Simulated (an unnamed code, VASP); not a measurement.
**One calculation of HfCuSi3, two programs**

```xyz
5
Lattice="4.0284 0.0000 0.0000 0.0000 4.0284 0.0000 0.0000 0.0000 4.0789" Properties=species:S:1:pos:R:3 pbc="T T T"
Hf    0.0000    0.0000    0.0000
Si    2.0142    2.0142    3.9770
Si    0.0000    2.0142    1.9783
Si    2.0142    0.0000    1.9783
Cu    2.0142    2.0142    2.1006
```

Alike in both runs: task relaxation of cell and atoms; functional PBE; k mesh 4 × 4 × 4; occupations gaussian, width 0.1 eV; no spin polarisation.

|  | VASP | unnamed code |
| --- | --- | --- |
| version | VASP 6.6.1 | unnamed code |
| potentials or method | VASP PAW PBE potentials, release 64 (Hf_pv, Si, Cu), cutoff 600 eV | scalar-relativistic, plane waves, PAW |
| valence electrons in the cell | 33 | 57 |

|  | VASP | unnamed code | unnamed code less VASP |
| --- | --- | --- | --- |
| gap on the k mesh at the Fermi level, each at its own relaxed structure (eV) | none | none | - |
| relaxed volume (Å³/atom) | 16.40 | 16.46 | +0.063 |
| relaxed cell length with the largest relative difference (Å) | 5.815 | 5.833 | +0.0179 |

A gap of «none» marks a metal or a gap that the smearing closes. VASP's potentials hold 33 valence electrons a cell and the unnamed code's 57, so a difference there can come from the potentials and not from the codes.

The k mesh is coarse, so the values compare programs but aren't converged. Neither program's run includes spin-orbit coupling. Noted on VASP's run: the volume moved by over 15 %.

How long it took:

|  | VASP | unnamed code |
| --- | --- | --- |
| wall time | not given | 119 s |
| run on | 1 core | 1 thread |
| processor | Intel Xeon Platinum 8259CL (Skylake/Cascade Lake) | Arm Neoverse V2 |
| launch command | `mpirun -np 1 vasp_std > vasp.out` | `dft run input.yaml --threads 1 --pin off --max-ram 2560MiB --backend cpu --events-out ev --progress --plain --runs-dir out` |

Each time is that of a single run on a host shared with other jobs, which can slow it. The unnamed code's time covers its whole relaxation, of 23 steps. The unnamed code was a development build.
